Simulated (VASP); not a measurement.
**Ga8P8H: single point with PBE+D3(BJ)**

System: Ga8P8H, a slab with vacuum.

```
CELL_PARAMETERS angstrom
5.45162 0.00000 0.00000
0.00000 5.45162 0.00000
0.00000 0.00000 20.54034
ATOMIC_POSITIONS crystal
Ga 0.00000 0.00000 0.04868
Ga 0.00105 0.49893 0.18328
Ga 0.50103 0.99893 0.18328
Ga 0.50000 0.50000 0.04868
Ga 0.00105 0.99832 0.31351
Ga 0.00117 0.49795 0.44985
Ga 0.50117 0.99789 0.44986
Ga 0.50108 0.49831 0.31867
P 0.25408 0.25188 0.24853
P 0.25000 0.75000 0.11504
P 0.75000 0.25000 0.11504
P 0.74758 0.74538 0.24852
P 0.28831 0.28506 0.51600
P 0.24438 0.75477 0.38115
P 0.75760 0.24154 0.38115
P 0.71398 0.71071 0.51602
H 0.50118 0.49776 0.52734
```

```
Program             : VASP 6.6.1
Task                : single point
Functional          : PBE
Dispersion          : D3(BJ)
Potentials or basis : VASP PAW PBE potentials, release 64 (Ga_d, P, H)
Cutoff              : 520 eV
k mesh              : 4 × 4 × 1
Occupations         : fermi-dirac, width 0.1 eV
Spin                : no spin polarisation
```

```yaml
Largest_force: 0.622 eV/Å
Band_gap_on_the_k_mesh: zero (an odd number of electrons rules out a gap without spin polarisation)
Dispersion_energy_per_atom: -0.246 eV
```

Forces on the atoms (eV/Å):
```
Ga  -0.001  0.002 -0.544
Ga  -0.001  0.001  0.005
Ga  -0.001  0.001  0.005
Ga  -0.001  0.002 -0.622
Ga   0.001  0.001  0.010
Ga   0.001  0.001  0.009
Ga   0.000  0.001  0.009
Ga   0.000  0.001  0.010
P   -0.003  0.001 -0.009
P   -0.021  0.017  0.586
P    0.029 -0.033  0.585
P    0.001  0.004 -0.008
P    0.007  0.007 -0.001
P   -0.005  0.004 -0.010
P    0.003 -0.003 -0.009
P   -0.007 -0.006  0.000
H   -0.001  0.002 -0.016
```

Levels at points of the mesh, in eV from the Fermi level:
| k point | band 68 | band 69 | band 70 | band 71 | band 72 | band 73 | band 74 | band 75 | band 76 | band 77 |
| --- | --- | --- | --- | --- | --- | --- | --- | --- | --- | --- |
| (0.00, 0.00, 0.00) | -1.22 | -0.99 | -0.94 | -0.48 | -0.19 | 0.09 | 0.11 | 0.62 | 1.57 | 1.66 |
| (0.50, 0.00, 0.00) | -1.62 | -1.56 | -0.64 | -0.62 | -0.14 | -0.11 | 0.01 | 1.59 | 1.59 | 2.89 |
| (0.00, 0.50, 0.00) | -1.62 | -1.56 | -0.64 | -0.62 | -0.14 | -0.11 | 0.01 | 1.59 | 1.59 | 2.89 |
| (0.50, 0.50, 0.00) | -1.16 | -1.13 | -0.80 | -0.60 | -0.50 | 0.15 | 0.36 | 0.67 | 1.85 | 2.24 |

Wall time 20 min on 1 thread of Intel Xeon 8481C (shared host), peak memory 0.78 GiB.

Caveat: there is no dipole correction, which matters where the two faces differ; an odd number of electrons without spin polarisation forces a metal; a magnetic or distorted state may lie lower.
